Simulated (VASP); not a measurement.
Set up this calculation in VASP 6.6.1, as the native input.

```
Task                   : single point
Functional             : LDA
Potentials or basis    : VASP PAW PBE potentials, release 64 (Yb, B)
Cutoff                 : 600 eV
k mesh                 : 7 × 7 × 6
Occupations            : fermi-dirac, width 0.3 eV
Spin                   : no spin polarisation
Dipole correction      : no
Further INCAR settings : ALGO = Normal; EDIFF = 1e-06; NBANDS = 22
```

The structure of YbB2 lies in POSCAR:

```
YbB2
1.0
    3.2503000000      0.0000000000      0.0000000000
   -1.6251500000      2.8148423700      0.0000000000
    0.0000000000      0.0000000000      3.7315000000
Yb B
1 2
Direct
    0.0000000000      0.0000000000      0.0000000000
    0.3333333300      0.6666666700      0.5000000000
    0.6666666700      0.3333333300      0.5000000000
```

These files were run (other wordings do the same):

INCAR

```
SYSTEM = YbB2
  ALGO = Normal
  EDIFF = 1E-6
  ENCUT = 600
  GGA = CA
  GGA_COMPAT = .False.
  ISIF = 2
  ISMEAR = -1
  LASPH = .True.
  LCHARG = .True.
  LELF = .True.
  LMAXMIX = 6
  LREAL = .False.
  LVHAR = .True.
  LWAVE = .False.
  NBANDS = 22
  NELM = 200
  PREC = Accurate
  SIGMA = 0.3
```

KPOINTS

```
k-points
0
Gamma
  7 7 6
  0 0 0
```

Potentials or basis: VASP PAW PBE potentials, release 64 (Yb, B).

Run with:

```bash
$ cat potpaw_PBE.64/Yb/POTCAR potpaw_PBE.64/B/POTCAR > POTCAR
$ mpirun -np 1 vasp_std > vasp.out
```

It gave:

```
Pressure               : -6.3 GPa
Band gap on the k mesh : zero (bands 15 and 16 overlap by 1.39 eV)
```

Caveat: the stress differs along the axes, from -9 to -2 GPa; so wide a smearing shifts energies and pressures; the PAW data sets were made with another functional, which shifts forces and pressure a little; spin-orbit coupling is left out, which moves the levels of the heavy elements.

It took 85 s on 1 thread of Intel Xeon 8481C, with other jobs on the host, peak memory 0.18 GiB.
